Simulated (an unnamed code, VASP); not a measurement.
Two plane-wave programs on Os

INCAR

```
PREC = Accurate ; ENCUT = 520
EDIFF = 1E-6 ; ISMEAR = 0
SIGMA = 0.15 ; LREAL = False
LASPH = True ; NELM = 60
ALGO = Fast ; ISIF = 2
LWAVE = False ; LCHARG = False
GGA = PS ; NBANDS = 15
```

Contents of KPOINTS:

```
Automatic mesh
0
Gamma
  18 18 12
```

POSCAR

```
Os
1.0
    2.7340999755      0.0000000000      0.0000000000
   -1.3670499878      2.3678000353      0.0000000000
    0.0000000000      0.0000000000      4.3197000000
Os
2
Direct
    0.3333333333      0.6666666667      0.2037004885
    0.6666666667      0.3333333333      0.7500000000
```

Input for the unnamed code:

```yaml
crystal:
  lattice:
    - [2.7340999755, 0.0, 0.0]
    - [-1.3670499878, 2.3678000353, 0.0]
    - [0.0, 0.0, 4.3197]
  atoms:
    - { symbol: Os, position: [0.3333333333, 0.6666666667, 0.2037004885] }
    - { symbol: Os, position: [0.6666666667, 0.3333333333, 0.75] }
basis:
  ecutwfc: 420
kpoints:
  mp_grid: { grid: [18, 18, 12] }
hamiltonian:
  xc: pbesol
scf:
  occupations: { method: gaussian, width: 0.15 }
output:
  forces: true
  stress: true
  eigenvalues: true
```

Alike in both runs: task single point; functional PBEsol; k mesh 18 × 18 × 12; occupations gaussian, width 0.15 eV; no spin polarisation.

```csv
,VASP,unnamed code
version,VASP 6.6.1,unnamed code
potentials or method,"VASP PAW PBE potentials, release 64 (Os)","scalar-relativistic, plane waves, PAW"
plane-wave cutoff (eV),520,420
valence electrons in the cell,16,32
```

|  | VASP | unnamed code | unnamed code less VASP |
| --- | --- | --- | --- |
| gap on the k mesh at the Fermi level (eV) | none | none | - |
| pressure (GPa) | 7.8 | 7.0 | -0.78 |
| traceless stress, the component that is largest in VASP (GPa) | 8.94 | 9.05 | +0.106 |
| rms of the force components (eV/Å) | 2.138 | 2.137 | -0.0018 |

VASP's potentials were made for PBE, not for PBEsol. Atom by atom the forces differ by 0.002 eV/Å (rms over components). A gap of «none» marks a metal or a gap that the smearing closes. VASP's potentials hold 16 valence electrons a cell and the unnamed code's 32, so a difference there can come from the potentials and not from the codes.

Neither program's run includes spin-orbit coupling.

How long it took:

- unnamed code: 10 s of wall time on 1 thread of an Arm Neoverse V1, started by `dft run input.yaml --threads 1 --pin off --max-ram 2560MiB --backend cpu --events-out ev --progress --plain --runs-dir out`.

Each time is that of a single run on a shared host, so it is rough. A run may also have computed things that aren't shown. The unnamed code was a development build. These times show the scale of the cost.
